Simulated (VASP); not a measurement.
Write the native input for VASP 6.6.1 that does the following.

- Task: relaxation of cell and atoms
- Functional: PBE
- Potentials or basis: VASP PAW PBE potentials, release 64 (Al, B, Sb)
- Cutoff: 500 eV
- k mesh: 3 × 3 × 5
- Occupations: gaussian, width 0.2 eV
- Spin: no spin polarisation
- Dipole correction: no
- Further INCAR settings: ALGO = Normal; EDIFF = 1e-07; IBRION = 2; EDIFFG = -0.08; NSW = 36; ISIF = 3

The structure of AlB2Sb3 lies in POSCAR:

```
AlB2Sb3
1.0
    3.0745934000     -5.3312277800      0.0000000000
    3.0745934000      5.3312277800      0.0000000000
   -0.0738266200      0.0000000000      3.5245789800
Al B Sb
1 2 3
Direct
    0.0000000000      0.0000000000      0.0000000000
    0.6670000000      0.3330000000      0.0000000000
    0.3330000000      0.6670000000      0.0000000000
    0.0000000000      0.5000000000      0.5000000000
    0.5000000000      0.0000000000      0.5000000000
    0.5000000000      0.5000000000      0.5000000000
```

The cell was generated, and may not be a known phase.

These files were run (other wordings do the same):

INCAR

```
SYSTEM = AlB2Sb3
  ALGO = Normal
  EDIFF = 1E-7
  EDIFFG = -0.08
  ENCUT = 500
  GGA = PE
  GGA_COMPAT = .FALSE.
  IBRION = 2
  ISIF = 3
  ISMEAR = 0
  LASPH = .TRUE.
  LCHARG = .FALSE.
  LREAL = .FALSE.
  LWAVE = .FALSE.
  NELM = 120
  NELMIN = 4
  NSW = 36
  PREC = Accurate
  SIGMA = 0.2
```

KPOINTS

```
k-points
0
G
  3 3 5
  0 0 0
```

Potentials or basis: VASP PAW PBE potentials, release 64 (Al, B, Sb).

Command:

```bash
$ cat potpaw_PBE.64/Al/POTCAR potpaw_PBE.64/B/POTCAR potpaw_PBE.64/Sb/POTCAR > POTCAR
$ mpirun -np 1 vasp_std > vasp.out
```

Results of the run:

```
Relaxed volume                        : 20.63 Å³/atom
Relaxed cell                          : a = 6.510 Å, b = 6.510 Å, c = 3.373 Å, α = 90.50°, β = 90.50°, γ = 120.00°
Space group after relaxing (to 0.1 Å) : C2/m (No. 12)
Energy gained by relaxing             : 86.8 meV/atom
Ionic steps                           : 3
Pressure after relaxing               : -0.2 GPa
Band gap on the k mesh                : zero (bands 12 and 13 overlap by 1.36 eV)
```

Caveat: the k points lie up to 0.37 Å⁻¹ apart in the final cell, too coarse for converged energies and pressures of a metal; spin-orbit coupling is left out, which moves the levels of the heavy elements.

It took 110 s on 1 thread of Intel Xeon 8481C, on a shared host, peak memory 0.26 GiB.
